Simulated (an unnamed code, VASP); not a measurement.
**One calculation of InAs, two programs**

```
In As
1.0
     0.05073    3.07920    3.07920
     3.07920    0.05073    3.07920
     3.07920    3.07920    0.05073
In As
1 1
Direct
  0.00131 0.00131 0.00131
  0.24869 0.24869 0.24869
```

Change from the starting cell: strained cell.

Alike in both runs: functional PBEsol; k mesh 12 × 12 × 12; occupations gaussian, width 0.1 eV; no spin polarisation.

The unnamed code relaxed the structure, and its values are those at the end. VASP's run is a single point on that final structure, the one shown.

```csv
,VASP,unnamed code
version,VASP 6.6.1,unnamed code
potentials or method,"VASP PAW PBE potentials, release 64 (In_d, As), cutoff 500 eV","scalar-relativistic, plane waves, PAW"
valence electrons in the cell,18,28
```

|  | VASP | unnamed code | unnamed code less VASP |
| --- | --- | --- | --- |
| gap on the k mesh at the Fermi level (eV) | none | none | - |
| pressure (GPa) | -0.5 | -0.5 | -0.09 |

VASP's potentials were made for PBE, not for PBEsol. A gap of «none» marks a metal or a gap that the smearing closes. VASP's potentials hold 18 valence electrons a cell and the unnamed code's 28, so a difference there can come from the potentials and not from the codes. The unnamed code's warnings: stress scf threshold loose.

How long it took:

- unnamed code: 20 s of wall time on 4 threads of an Intel Xeon Platinum 8488C (Sapphire Rapids), started by `dft run input.yaml --threads 4 --pin off --max-ram 8192MiB --backend cpu --events-out ev --progress --plain --runs-dir out`.

Each run was timed once on a shared host, so it is rough. The unnamed code's time covers its whole relaxation, of 4 steps. The unnamed code was a development build. These times show the scale of the cost.
